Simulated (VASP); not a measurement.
# V (Im-3m) in VASP: notebook, part 2 of 2

VASP 6.6.1.

## 3. Single point, PBE, collinear spin, ferromagnetic start

The input, INCAR:

```
SYSTEM = V
PREC     = Accurate       ! precision mode
ENCUT    = 500            ! plane-wave cutoff, eV
EDIFF    = 1E-6           ! SCF threshold, eV
ISMEAR   = -1             ! smearing method
SIGMA    = 0.003          ! smearing width, eV
LREAL    = .False.        ! projectors in reciprocal space
LASPH    = .True.         ! aspherical terms in the spheres
NELM     = 200            ! most SCF steps
ALGO     = Normal         ! electronic algorithm
ISIF     = 2              ! what is computed and relaxed
LWAVE    = .False.        ! write WAVECAR
LCHARG   = .True.         ! write CHGCAR
ISPIN    = 2              ! spin polarisation
MAGMOM   = 2              ! initial moments
LORBIT   = 11             ! projections on sites
LMAXMIX  = 4              ! l up to which the mixer works
GGA      = PE             ! functional
LELF     = .True.         ! ELF
LVHAR    = .True.       
NBANDS   = 16             ! bands
GGA_COMPAT= .False.
```

The input, KPOINTS:

```
Automatic mesh
0
Gamma
  11 11 11
  0 0 0
```

The input, POSCAR:

```
V
1.0
   -1.5160500000      1.5160500000      1.5160500000
    1.5160500000     -1.5160500000      1.5160500000
    1.5160500000      1.5160500000     -1.5160500000
V
1
Direct
    0.0000000000      0.0000000000      0.0000000000
```

Potentials or basis: VASP PAW PBE potentials, release 64 (V_sv).

On the command line:

```console
$ cat potpaw_PBE.64/V_sv/POTCAR > POTCAR
$ mpirun -np 1 vasp_std > vasp.out
```

OUTCAR:

```text
SYSTEM = V
   PREC = Accurate
   ENCUT = 500
   EDIFF = 1E-6
   ISMEAR = -1
   LREAL = .False.
   LASPH = .True.
   NELM = 200
   ISIF = 2
   ISPIN = 2
   LORBIT = 11
   GGA = PE

 ion  position               nearest neighbor table
   1  0.000  0.000  0.000-

  LATTYP: Found a body centered cubic cell.
 ALAT       =     3.0321000000

  Lattice vectors:

 A1 = (  -1.5160500000,   1.5160500000,   1.5160500000)
 A2 = (   1.5160500000,  -1.5160500000,   1.5160500000)
 A3 = (   1.5160500000,   1.5160500000,  -1.5160500000)

Analysis of symmetry for initial positions (statically):
=====================================================================
 Subroutine PRICEL returns:
 Original cell was already a primitive cell.

 Routine SETGRP: Setting up the symmetry group for a
 body centered cubic supercell.

 Subroutine GETGRP returns: Found 48 space group operations
 (whereof 48 operations were pure point group operations)
 out of a pool of 48 trial point group operations.

The static configuration has the point symmetry O_h .

Analysis of symmetry for dynamics (positions and initial velocities):
=====================================================================
 Subroutine PRICEL returns:
 Original cell was already a primitive cell.

 Routine SETGRP: Setting up the symmetry group for a
 body centered cubic supercell.

 Subroutine GETGRP returns: Found 48 space group operations
 (whereof 48 operations were pure point group operations)
 out of a pool of 48 trial point group operations.

The dynamic configuration has the point symmetry O_h .

Analysis of structural, dynamic, and magnetic symmetry:
=====================================================================
 Subroutine PRICEL returns:
 Original cell was already a primitive cell.

 Routine SETGRP: Setting up the symmetry group for a
 body centered cubic supercell.

 Subroutine GETGRP returns: Found 48 space group operations
 (whereof 48 operations were pure point group operations)
 out of a pool of 48 trial point group operations.

The overall configuration has the point symmetry O_h .

 Subroutine INISYM returns: Found 48 space group operations
 (whereof 48 operations are pure point group operations),
 and found     1 'primitive' translations

----------------------------------------------------------------------------------------

                                     Primitive cell

  volume of cell :      13.9380

  direct lattice vectors                    reciprocal lattice vectors
    -1.516050000  1.516050000  1.516050000     0.000000000  0.329804426  0.329804426
     1.516050000 -1.516050000  1.516050000     0.329804426  0.000000000  0.329804426
     1.516050000  1.516050000 -1.516050000     0.329804426  0.329804426  0.000000000

  length of vectors
     2.625875627  2.625875627  2.625875627     0.466413892  0.466413892  0.466413892

  position of ions in fractional coordinates (direct lattice)
     0.000000000  0.000000000  0.000000000

  ion indices of the primitive-cell ions
   primitive index   ion index
                 1           1

----------------------------------------------------------------------------------------

 KPOINTS: Automatic mesh

[... 54 lines left out ...]
   ions per type =               1
   NGX,Y,Z   is equivalent  to a cutoff of  12.66, 12.66, 12.66 a.u.
   NGXF,Y,Z  is equivalent  to a cutoff of  25.32, 25.32, 25.32 a.u.
 SYSTEM =  V
   PREC   = accura    normal or accurate (medium, high low for compatibility)
   ISTART =      0    job   : 0-new  1-cont  2-samecut
   ICHARG =      2    charge: 1-file 2-atom 10-const
   ISPIN  =      2    spin polarized calculation?
   LNONCOLLINEAR =      F non collinear calculations
   LSORBIT =      F    spin-orbit coupling
   LASPH  =      T    aspherical Exc in radial PAW
   ENCUT  =  500.0 eV  36.75 Ry    6.06 a.u.   4.79  4.79  4.79*2*pi/ulx,y,z
   NELM   =    200;   NELMIN=  2; NELMDL= -5     # of ELM steps
   EDIFF  = 0.1E-05   stopping-criterion for ELM
   LREAL  =      F    real-space projection
   EDIFFG = 0.1E-04   stopping-criterion for IOM
   NSW    =      0    number of steps for IOM
   IBRION =     -1    ionic relax: 0-MD 1-quasi-New 2-CG
   NFREE  =      0    steps in history (QN), initial steepest desc. (CG)
   ISIF   =      2    stress and relaxation
   ISYM   =      2    0-nonsym 1-usesym 2-fastsym
   POTIM  = 0.5000    time-step for ionic-motion
   TEBEG  =    0.0;   TEEND  =   0.0 temperature during run
   PSTRESS=    0.0 pullay stress
   NELECT =      13.0000    total number of electrons
   NUPDOWN=      -1.0000    fix difference up-down
   EMIN   =  10.00;   EMAX   =-10.00  energy-range for DOS
   EFERMI =   0.00;   METHOD = LEGACY
   ISMEAR =    -1;   SIGMA  =   0.00  broadening in eV -4-tet -1-fermi 0-gaus
   EFERMI_NEDOS =   21; number of points for ismear=-14 and -15
   IALGO  =     38    algorithm
   IMIX   =      4    mixing-type and parameters
     AMIX     =   0.40;   BMIX     =  1.00
     AMIX_MAG =   1.60;   BMIX_MAG =  1.00
  volume/ion in A,a.u.               =      13.94        94.06
  Fermi-wavevector in a.u.,A,eV,Ry     =   1.599518  3.022650 34.809926  2.558457
  Thomas-Fermi vector in A             =   2.696798
   LORBIT       =     11    0 simple, 1 ext, 2 COOP (PROOUT), +10 PAW based schemes
   GGA     = PE    functional components
   LHFCALC =     F    Hartree Fock is set to
   AEXX    =    0.0000 exact exchange contribution
   IVDW    =     0    specifies the selected vdW correction
   LEPSILON=     F    determine dielectric tensor
   LRPA    =     F    only Hartree local field effects (RPA)
 spin polarized calculation
  energy-cutoff  :      500.00
  volume of cell :       13.94
 maximum number of plane-waves:       370
   NGX =  9   NGY =  9   NGZ =  9

 number of electron      12.9999998 magnetization       0.1281426

 number of electron      12.9999998 magnetization      -0.0225494

 Free energy of the ion-electron system (eV)
  ---------------------------------------------------
  ext. energy  EPLUGINS =         0.00000000
  ---------------------------------------------------
  free energy    TOTEN  =        -8.98128695 eV

  energy without entropy =       -8.98115412  energy(sigma->0) =       -8.98122054

 E-fermi :   9.2475     XC(G=0): -12.7202

 val. band max:        9.2435315962   @ k =  -0.4545   0.4545   0.1818
 cond. band min:       9.2502508078   @ k =   0.3636   0.1818   0.0000
 fundamental gap:      0.0067192116
 Fermi energy:         9.2475011981

 spin component 1

 k-point     1 :       0.0000    0.0000    0.0000
  band No.  band energies     occupation
      1     -54.4650      1.00000
      2     -27.8186      1.00000
      3     -27.8186      1.00000
      4     -27.8186      1.00000
      5       2.7873      1.00000
      6       9.7010      0.00000
[... 435 lines left out ...]
      5       7.3062      1.00000
      6       8.0974      1.00000
[... 8 lines left out ...]
     15      38.2368      0.00000
     16      40.7796      0.00000

 [... further k-points ...]

 spin component 2

 k-point     1 :       0.0000    0.0000    0.0000
  band No.  band energies     occupation
      1     -54.4791      1.00000
      2     -27.8325      1.00000
      3     -27.8325      1.00000
      4     -27.8325      1.00000
      5       2.7689      1.00000
      6       9.6842      0.00000
[... 435 lines left out ...]
      5       7.2892      1.00000
      6       8.0801      1.00000
[... 8 lines left out ...]
     15      38.2184      0.00000
     16      40.7616      0.00000

 [... further k-points ...]

------------------------ aborting loop because EDIFF is reached ----------------------------------------

  FORCE on cell =-STRESS in cart. coord.  units (eV):
  Direction    XX          YY          ZZ          XY          YZ          ZX
  --------------------------------------------------------------------------------------
  -------------------------------------------------------------------------------------
  Total       -0.5351198     -0.5351198     -0.5351198      0.0000000      0.0000000     -0.0000000
  in kB      -61.5121709    -61.5121709    -61.5121709      0.0000000      0.0000000     -0.0000000
  external PRESSURE =     -61.5121709 kB  Pullay stress =       0.0000000 kB

 VOLUME and BASIS-vectors are now :
 -----------------------------------------------------------------------------
  energy-cutoff  :      500.00
  volume of cell :       13.94
      direct lattice vectors                 reciprocal lattice vectors
    -1.516050000  1.516050000  1.516050000     0.000000000  0.329804426  0.329804426
     1.516050000 -1.516050000  1.516050000     0.329804426  0.000000000  0.329804426
     1.516050000  1.516050000 -1.516050000     0.329804426  0.329804426  0.000000000

 POSITION                                       TOTAL-FORCE (eV/Angst)
 -----------------------------------------------------------------------------------
      0.00000      0.00000      0.00000         0.000000      0.000000      0.000000
 -----------------------------------------------------------------------------------
    total drift:                                0.000000      0.000000      0.000000

  FREE ENERGIE OF THE ION-ELECTRON SYSTEM (eV)
  ---------------------------------------------------
  free  energy   TOTEN  =        -8.9812869485 eV

  energy  without entropy=       -8.9811541244  energy(sigma->0) =       -8.98122054

 total charge

# of ion       s       p       d       tot
------------------------------------------
    1        2.332   6.209   3.053  11.594

 magnetization (x)

# of ion       s       p       d       tot
------------------------------------------
    1       -0.000  -0.003  -0.014  -0.017
```

Run time: 27 s. Hardware: 1 thread of Intel Xeon 8481C, shared host; peak memory 0.14 GiB.

Results:

```yaml
Free_energy: -8.9813 eV
Pressure: -6.2 GPa
Net_moment: -0.02 μB per cell
Valence_electrons_inside_the_program's_atomic_spheres: V 11.59
```

Caveat: the cell stands under tension; the moments typed at the start vanished in this run.

## 4. Single point, PBE, collinear spin, ferromagnetic start

The input, INCAR:

```
PREC = Accurate
ENCUT = 500
EDIFF = 1E-6
ISMEAR = 0
SIGMA = 0.1
LREAL = False
LASPH = True
NELM = 200
ALGO = Normal
ISIF = 2
LWAVE = False
LCHARG = False
ISPIN = 2
MAGMOM = 2
LORBIT = 11
LMAXMIX = 4
GGA = PE
NBANDS = 16
GGA_COMPAT = False
```

The input, KPOINTS:

```
regular mesh
0
Gamma
  11 11 11
```

POSCAR is that of step 3.

On the command line:

```console
$ cat potpaw_PBE.64/V_sv/POTCAR > POTCAR
$ mpirun -np 1 vasp_std > vasp.out
```

Wall time 24 s (1 thread of Intel Xeon 8481C, shared host); peak memory 0.14 GiB.

Results (log left out):

- Free energy: -8.9865 eV
- Pressure: -5.7 GPa
- Net moment: 0.00 μB per cell
- Valence electrons inside the program's atomic spheres: V 11.59

Levels at points of the mesh, in eV from the Fermi level:
Spin up:
| k point | band 2 | band 3 | band 4 | band 5 | band 6 | band 7 | band 8 | band 9 | band 10 | band 11 |
| --- | --- | --- | --- | --- | --- | --- | --- | --- | --- | --- |
| (0.00, 0.00, 0.00) | -37.11 | -37.11 | -37.11 | -6.49 | 0.42 | 0.42 | 0.42 | 2.34 | 2.34 | 20.24 |
Spin down:
```
           k point  band 3  band 4  band 5  band 6  band 7  band 8  band 9  band 10
(0.00, 0.00, 0.00)  -37.11  -37.11   -6.49    0.42    0.42    0.42    2.34     2.34
```

Caveat: the cell stands under tension; the moments typed at the start vanished in this run.

## 5. Summary

```csv
smearing,gap on the mesh (eV),pressure (GPa),moment (μB)
tetrahedron,none,-6.0,0.00
fermi-dirac 0.003 eV,none,-6.2,0.02
gaussian 0.1 eV,none,-5.7,0.00
```

Alike in all rows: task single point; level PBE; potentials or basis VASP PAW PBE potentials, release 64 (V_sv); spin collinear, ferromagnetic start; cell as given; k mesh 11 × 11 × 11; cutoff (eV) 500.

Caveats: the cell stands under tension; the moments typed at the start vanished in this run; tetrahedron occupations give inexact forces and stress in metals (at least some runs).

Total energies depend on the potentials used, so only differences within one code and one set of settings carry meaning.

The gap in the log of VASP goes by the Fermi energy; the results here count the filled bands.